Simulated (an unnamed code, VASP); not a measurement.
Two plane-wave programs on Li2O

File INCAR:

```
  PREC = Accurate
  ENCUT = 750
  EDIFF = 1E-6
  ISMEAR = 0
  SIGMA = 0.05
  LREAL = False
  LASPH = True
  NELM = 120
  ALGO = Normal
  ISIF = 2
  LWAVE = False
  LCHARG = False
  GGA = PE
  NBANDS = 13
  GGA_COMPAT = False
```

Contents of KPOINTS:

```
Automatic mesh
0
Gamma
  8 8 8
```

File POSCAR:

```
Li2O
1.0
    0.0000000000      2.1940250000      2.1940250000
    2.3095000000     -0.1154750000      2.3095000000
    2.3095000000      2.3095000000     -0.1154750000
Li O
2 1
Direct
    0.2500000000      0.2500000000      0.2500000000
    0.7500000000      0.7500000000      0.7500000000
    0.0000000000      0.0000000000      0.0000000000
```

Input for the unnamed code:

```yaml
crystal:
  lattice:
    - [0.0, 2.194025, 2.194025]
    - [2.3095, -0.115475, 2.3095]
    - [2.3095, 2.3095, -0.115475]
  atoms:
    - { symbol: Li, position: [0.25, 0.25, 0.25] }
    - { symbol: Li, position: [0.75, 0.75, 0.75] }
    - { symbol: O, position: [0.0, 0.0, 0.0] }
basis:
  ecutwfc: 420
kpoints:
  mp_grid: { grid: [8, 8, 8] }
hamiltonian:
  xc: pbe
scf:
  occupations: { method: gaussian, width: 0.05 }
output:
  forces: true
  stress: true
  eigenvalues: true
  write_density: true
  write_potential: true
  elf: true
  volumetric_format: npy
```

Change from the starting cell: strain -0.1000 x Voigt [0, 0, 0, 1, 0, 0], atoms carried along.

Alike in both runs: task single point; functional PBE; k mesh 8 × 8 × 8; occupations gaussian, width 0.05 eV; no spin polarisation.

```csv
,VASP,unnamed code
version,VASP 6.6.1,unnamed code
potentials or method,"VASP PAW PBE potentials, release 64 (Li_sv, O), cutoff 750 eV","scalar-relativistic, plane waves, PAW"
valence electrons in the cell,12,12
```

VASP gave:

- gap on the k mesh at the Fermi level (eV): 4.81
- least direct gap on the mesh (eV): 5.01
- pressure (GPa): 1.0
- traceless stress, the component that is largest in VASP (GPa): 5.82
- rms of the force components (eV/Å): 0.012

Which values does the unnamed code return?

gap on the k mesh at the Fermi level (eV): 4.82; least direct gap on the mesh (eV): 5.01; pressure (GPa): 1.3; traceless stress, the component that is largest in VASP (GPa): 5.73; rms of the force components (eV/Å): 0.006.

Atom by atom the forces differ by 0.006 eV/Å (rms over components). The functional is the same, so the differences come from potentials, cutoffs and numerics.

How long it took:

- unnamed code: 2.4 s of wall time on 1 thread of an Arm Neoverse V1, started by `dft run input.yaml --threads 1 --pin off --max-ram 2560MiB --backend cpu --events-out ev --progress --plain --runs-dir out`.

Each run was timed once on a shared host, so it is rough. A run may also have computed things that aren't shown. The unnamed code was a development build. These times show the scale of the cost.
